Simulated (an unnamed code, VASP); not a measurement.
Two plane-wave programs on TiAl3

```xyz
16
Lattice="3.8453 -3.8453 0.0000 -3.8453 -3.8453 0.0000 0.0000 0.0000 -8.6228" Properties=species:S:1:pos:R:3 pbc="T T T"
Ti    0.0000   -3.8453    0.0000
Ti   -1.9227   -1.9227   -4.3114
Ti   -3.8453   -3.8453   -8.6228
Ti   -1.9227   -5.7680   -4.3114
Al   -1.9227   -1.9227    0.0000
Al    0.0000   -3.8453   -4.3114
Al   -1.9227   -5.7680    0.0000
Al   -3.8453   -3.8453   -4.3114
Al    1.9227   -3.8453   -2.1557
Al    0.0000   -1.9227   -6.4671
Al   -1.9227   -3.8453   -2.1557
Al    0.0000   -5.7680   -6.4671
Al    0.0000   -1.9227   -2.1557
Al    1.9227   -3.8453   -6.4671
Al    0.0000   -5.7680   -2.1557
Al   -1.9227   -3.8453   -6.4671
```

Alike in both runs: functional PBE; k mesh 8 × 8 × 4; occupations gaussian, width 0.1 eV; no spin polarisation.

The unnamed code relaxed the structure, and its values are those at the end. VASP's run is a single point on that final structure, the one shown.

```csv
,VASP,unnamed code
version,VASP 6.6.1,unnamed code
potentials or method,"VASP PAW PBE potentials, release 64 (Ti_sv, Al)","scalar-relativistic, plane waves, PAW"
plane-wave cutoff (eV),500,420
valence electrons in the cell,84,84
```

|  | VASP | unnamed code | unnamed code less VASP |
| --- | --- | --- | --- |
| gap on the k mesh at the Fermi level (eV) | none | none | - |
| pressure (GPa) | 0.0 | 0.0 | -0.02 |

A gap of «none» marks a metal or a gap that the smearing closes.

Cost of the runs:

|  | unnamed code | VASP |
| --- | --- | --- |
| wall time | 84 s | not given |
| run on | 2 threads | 1 core |
| processor | Intel Xeon at 2.5 GHz (Skylake/Cascade Lake) | virtual AMD Turin |
| launch command | `dft run input.yaml --threads 2 --pin off --max-ram 5120MiB --backend cpu --events-out ev --progress --plain --runs-dir out` | `mpirun -np 1 vasp_std > vasp.out` |

Each run was timed once on a shared host, so it is rough. The unnamed code's time covers its whole relaxation, of 2 steps. The unnamed code was a development build.
